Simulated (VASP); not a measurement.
Input of a VASP 6.6.1 run:

The input INCAR:

```
  PREC = Accurate
  ENCUT = 400
  EDIFF = 1E-6
  ISMEAR = 0
  SIGMA = 0.05
  LREAL = F
  LASPH = T
  NELM = 200
  ALGO = Normal
  ISIF = 2
  LWAVE = F
  LCHARG = F
  ISPIN = 2
  MAGMOM = 0 0 0 1
  LORBIT = 11
  LMAXMIX = 4
  LDIPOL = T
  IDIPOL = 3
  DIPOL = 0.5 0.5 0.336
  GGA = PE
  IVDW = 12
  NBANDS = 24
  GGA_COMPAT = F
  NELMDL = -8
```

KPOINTS

```
Automatic mesh
0
Gamma
  9 9 1
```

The input POSCAR:

```
HfHS2
1.0
    3.5128933307      0.0000000000      0.0000000000
   -1.7564466654      3.0422548652      0.0000000000
    0.0000000000      0.0000000000     18.6400026297
Hf S H
1 2 1
Direct
    0.0000000000      0.0000000000      0.2988197709
    0.3333333333      0.6666666667      0.3830472973
    0.3333333333      0.6666666667      0.2145922444
    0.3333333333      0.8333333333      0.4493805179
```

Potentials or basis: VASP PAW PBE potentials, release 64 (Hf_pv, S, H).

The run is started by

```sh
$ cat potpaw_PBE.64/Hf_pv/POTCAR potpaw_PBE.64/S/POTCAR potpaw_PBE.64/H/POTCAR > POTCAR
$ mpirun -np 1 vasp_std > vasp.out
```

Task: Estimate the dispersion energy per atom.

Result: -0.196 eV.

Task: Predict the net moment.

Result: 0.28 μB per cell.

Task: Predict the largest force.

Result: 1.522 eV/Å.

Forces on the atoms (eV/Å):
```
Hf  -0.093 -0.166 -1.510
S    0.073  0.445  0.346
S   -0.077  0.073  1.196
H    0.098 -0.352 -0.033
```

Caveat: a moment this small can come from the mesh or the smearing.

Cost: the PBE+D3(BJ) single point behind this (4 atoms in its input) needed 11 min of wall time on one MPI rank of virtual AMD Turin. The host was shared with other jobs.
